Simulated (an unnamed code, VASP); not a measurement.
## Cu2O: VASP beside the unnamed code

The input INCAR:

```
SYSTEM = Cu2O
ALGO = Normal ; EDIFF = 1E-6
ENCUT = 600 ; GGA = PS
GGA_COMPAT = .False. ; ISIF = 2
ISMEAR = 0 ; LASPH = .True.
LCHARG = .False. ; LREAL = .False.
LWAVE = .False. ; NBANDS = 37
NELM = 120 ; PREC = Accurate
SIGMA = 0.05
```

Contents of KPOINTS:

```
k-points
0
Gamma
  8 8 8
  0 0 0
```

The input POSCAR:

```
Cu2O
1.0
    4.0534586891      0.0000000000      0.0000000000
    0.0000000000      4.0534586891      0.0000000000
    0.0000000000      0.0000000000      4.5601410252
Cu O
4 2
Direct
    0.2500000000      0.2500000000      0.2500000000
    0.2500000000      0.7500000000      0.7500000000
    0.7500000000      0.7500000000      0.2500000000
    0.7500000000      0.2500000000      0.7500000000
    0.0000000000      0.0000000000      0.0000000000
    0.5000000000      0.5000000000      0.5000000000
```

Input for the unnamed code:

```yaml
crystal:
  lattice:
    - [4.0534586891, 0.0, 0.0]
    - [0.0, 4.0534586891, 0.0]
    - [0.0, 0.0, 4.5601410252]
  atoms:
    - { symbol: Cu, position: [0.25, 0.25, 0.25] }
    - { symbol: Cu, position: [0.25, 0.75, 0.75] }
    - { symbol: Cu, position: [0.75, 0.75, 0.25] }
    - { symbol: Cu, position: [0.75, 0.25, 0.75] }
    - { symbol: O, position: [0.0, 0.0, 0.0] }
    - { symbol: O, position: [0.5, 0.5, 0.5] }
basis:
  ecutwfc: 420
kpoints:
  mp_grid: { grid: [8, 8, 8] }
hamiltonian:
  xc: pbesol
scf:
  occupations: { method: gaussian, width: 0.05 }
output:
  forces: true
  stress: true
  eigenvalues: true
```

Change from the starting cell: strain -0.040 along x and y, +0.080 along z, atoms carried along.

Alike in both runs: task single point; functional PBEsol; k mesh 8 × 8 × 8; occupations gaussian, width 0.05 eV; no spin polarisation.

```csv
,VASP,unnamed code
version,VASP 6.6.1,unnamed code
potentials or method,"VASP PAW PBE potentials, release 64 (Cu, O), cutoff 600 eV","scalar-relativistic, plane waves, PAW"
valence electrons in the cell,56,88
```

|  | VASP | unnamed code | unnamed code less VASP |
| --- | --- | --- | --- |
| gap on the k mesh at the Fermi level (eV) | 0.44 | 0.43 | -0.006 |
| least direct gap on the mesh (eV) | 0.44 | 0.43 | -0.006 |
| pressure (GPa) | 0.8 | 0.0 | -0.80 |
| traceless stress, the component that is largest in VASP (GPa) | -1.30 | -1.44 | -0.139 |

VASP's potentials were made for PBE, not for PBEsol. With one functional, cell and mesh, what is left measures potentials, basis and numerics. VASP's potentials hold 56 valence electrons a cell and the unnamed code's 88, so a difference there can come from the potentials and not from the codes.

Cost of the runs:

|  | VASP | unnamed code |
| --- | --- | --- |
| wall time | not given | 9.5 s |
| run on | 1 core | 2 threads |
| processor | Intel Xeon 8259CL | Arm Neoverse V1 |
| launch command | `mpirun -np 1 vasp_std > vasp.out` | `dft run input.yaml --threads 2 --pin off --max-ram 5120MiB --backend cpu --events-out ev --progress --plain --runs-dir out` |

Each time is that of a single run on a shared host, so it is rough. A time includes anything else that the run computed. The unnamed code was a development build.
